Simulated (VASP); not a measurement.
Wanted: the native input for a VASP 6.6.1 run.

```yaml
Task: single point
Functional: PBEsol
Potentials_or_basis: VASP PAW PBE potentials, release 64 (Bi_d, Se)
Cutoff: 500 eV
k_mesh: 12 × 12 × 12
Occupations: gaussian, width 0.03 eV
Spin: no spin polarisation
Dipole_correction: no
Further_INCAR_settings: ALGO = Normal; EDIFF = 1e-06; NBANDS = 32
```

The structure of Bi2Se3 lies in POSCAR:

```
Bi2Se3
1.0
    2.1684289713      1.2519430503      9.5399067001
   -2.1684289713      1.2519430503      9.5399067001
    0.0000000000     -2.5038861007      9.5399067001
Bi Se
2 3
Direct
    0.4002583896      0.4002583896      0.4002583896
    0.5997416104      0.5997416104      0.5997416104
    0.0000000000      0.0000000000      0.0000000000
    0.2116390873      0.2116390873      0.2116390873
    0.7883609127      0.7883609127      0.7883609127
```

This cell differs from its parent crystal: strain +0.050 along x and y, +0.000 along z.

The input as run:

INCAR

```
PREC = Accurate
ENCUT = 500
EDIFF = 1E-6
ISMEAR = 0
SIGMA = 0.03
LREAL = F
LASPH = T
NELM = 120
ALGO = Normal
ISIF = 2
LWAVE = F
LCHARG = F
GGA = PS
NBANDS = 32
GGA_COMPAT = F
```

KPOINTS

```
regular mesh
0
Gamma
  12 12 12
```

Potentials or basis: VASP PAW PBE potentials, release 64 (Bi_d, Se).

Run with:

```bash
$ cat potpaw_PBE.64/Bi_d/POTCAR potpaw_PBE.64/Se/POTCAR > POTCAR
$ mpirun -np 1 vasp_std > vasp.out
```

Results of the run:

The pressure is -5.1 GPa. The largest force is 0.513 eV/Å and the band gap on the k mesh is 0.05 eV.

Caveat: the cell differs from its parent crystal (strain +0.050 along x and y, +0.000 along z); the cell stands under tension; the PAW data sets were made with another functional, which shifts forces and pressure a little; spin-orbit coupling is left out, which moves the levels of the heavy elements.

Run time: 93 min on 1 thread of Oxide Virtual Turin-like Processor (shared host), peak memory 1.2 GiB.
